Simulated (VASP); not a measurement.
# W2S5 (a cell with a defect): relaxation of the atoms with PBE

Crystal: W2S5 (a cell with a defect).

```xyz
14
Lattice="4.7816 -2.7607 0.0000 1.5939 -0.9202 -7.4744 6.3755 5.5213 0.0000" Properties=species:S:1:pos:R:3 pbc="T T T"
W     4.7816   -0.9202   -7.4593
W     7.9694   -0.9202   -7.4593
W     6.3755    1.8404   -7.4593
W     9.5632    1.8404   -7.4593
S     9.5632    3.6809   -5.8882
S     6.3755   -1.8404   -5.8882
S     4.7816    0.9202   -5.8882
S     7.9694    0.9202   -5.8882
S     6.3755    3.6809   -5.8882
S     7.9694    4.6011   -1.5558
S     4.7816   -0.9202   -1.5558
S     3.1877    1.8404   -1.5558
S     6.3755    1.8404   -1.5558
S     9.5632    1.8404   -1.5558
```

```
Program                : VASP 6.6.1
Task                   : relaxation of the atoms
Functional             : PBE
Potentials or basis    : VASP PAW PBE potentials, release 64 (W_sv, S)
Cutoff                 : 520 eV
k mesh                 : 1 × 1 × 1
Occupations            : gaussian, width 0.01 eV
Spin                   : collinear spin
Starting moments       : [0.0, 0.0, 0.0, 0.0, 0.333, 0.333, 0.0, 0.0, 0.333, 0.333, 0.333, 0.0, 0.0, 0.333] μB
Dipole correction      : no
Further INCAR settings : ALGO = Normal; EDIFF = 1e-06; IBRION = 2; EDIFFG = -0.025; NSW = 65
```

| Property | Result |
| --- | --- |
| Energy gained by relaxing | 22.9 meV/atom |
| Ionic steps | 14 |
| Pressure after relaxing | -0.3 GPa |
| Largest force after relaxing | 0.022 eV/Å |
| Band gap on the k mesh | 0.13 eV |
| Net moment | 0.00 μB per cell |
| Valence electrons inside the program's atomic spheres | W 11.95, 11.99; S 3.70, 3.68 |

Forces on the atoms (eV/Å):
```
W    0.005 -0.002  0.005
W    0.004 -0.011  0.007
W    0.012  0.002  0.007
W    0.004 -0.004  0.005
S   -0.019  0.011 -0.001
S    0.002 -0.007  0.003
S   -0.003  0.007 -0.010
S   -0.008 -0.001 -0.010
S    0.007  0.002  0.003
S    0.013 -0.007  0.000
S    0.007  0.009 -0.013
S   -0.010  0.005  0.010
S   -0.009  0.006  0.010
S   -0.004 -0.010 -0.013
```

Stress tensor (GPa, compression positive):
```
-2.32  2.02 -0.66
 2.02  0.00  0.38
-0.66  0.38  1.38
```

The path:
| step | energy change (eV) | largest force (eV/Å) | pressure (GPa) |
| --- | --- | --- | --- |
| 1 | 0.0000 | 1.0077 | -1.40 |
| 2 | -0.1625 | 0.5594 | -0.81 |
| 3 | -0.1638 | 0.4896 | -0.88 |
| 4 | -0.2465 | 0.3179 | -0.56 |
| 5 | -0.2773 | 0.3756 | -0.18 |
| 6 | -0.3069 | 0.2704 | -0.40 |
| 7 | -0.3086 | 0.2384 | -0.46 |
| 8 | -0.3171 | 0.1303 | -0.44 |
| 9 | -0.3173 | 0.1136 | -0.44 |
| 10 | -0.3190 | 0.0743 | -0.34 |
| 11 | -0.3192 | 0.0670 | -0.29 |
| 12 | -0.3198 | 0.0440 | -0.27 |
| 13 | -0.3199 | 0.0328 | -0.28 |
| 14 | -0.3202 | 0.0221 | -0.31 |

Final structure:
```cif
data_structure
_symmetry_space_group_name_H-M 'P 1'
_symmetry_Int_Tables_number 1
_cell_length_a 5.5213
_cell_length_b 7.6977
_cell_length_c 8.4340
_cell_angle_alpha 85.511
_cell_angle_beta 70.893
_cell_angle_gamma 76.167
_cell_volume 328.89
loop_
_atom_site_label
_atom_site_type_symbol
_atom_site_fract_x
_atom_site_fract_y
_atom_site_fract_z
_atom_site_occupancy
W1 W 0.40959 0.99648 0.20267 1
W2 W 0.78936 0.99759 0.40783 1
W3 W 0.19718 0.99759 0.59217 1
W4 W 0.61226 0.99648 0.79733 1
S1 S 0.42104 0.79737 0.00000 1
S2 S 0.80355 0.78792 0.20926 1
S3 S 0.20088 0.78198 0.39493 1
S4 S 0.59581 0.78198 0.60507 1
S5 S 0.01281 0.78792 0.79074 1
S6 S 0.28179 0.20429 0.00000 1
S7 S 0.65184 0.21007 0.21201 1
S8 S 0.05415 0.21089 0.39458 1
S9 S 0.44873 0.21089 0.60542 1
S10 S 0.86385 0.21007 0.78799 1
```

Levels at points of the mesh, in eV from the valence-band top:
Spin up:
| k point | band 54 | band 55 | band 56 | band 57 | band 58 | band 59 | band 60 | band 61 | band 62 | band 63 |
| --- | --- | --- | --- | --- | --- | --- | --- | --- | --- | --- |
| (0.00, 0.00, 0.00) | -1.33 | -1.15 | -1.09 | -0.33 | 0.00 | 0.13 | 0.17 | 0.59 | 1.33 | 1.87 |
Spin down:
```
           k point  band 55  band 56  band 57  band 58  band 59  band 60  band 61  band 62
(0.00, 0.00, 0.00)    -1.15    -1.09    -0.33     0.00     0.13     0.17     0.59     1.33
```

It took 19 min on 1 thread of AMD EPYC 7R43 64-Core Processor (Zen 3), with other jobs on the host, peak memory 0.49 GiB.

Caveat: the k points lie up to 1.24 Å⁻¹ apart; spin-orbit coupling is left out, which moves the levels of the heavy elements.
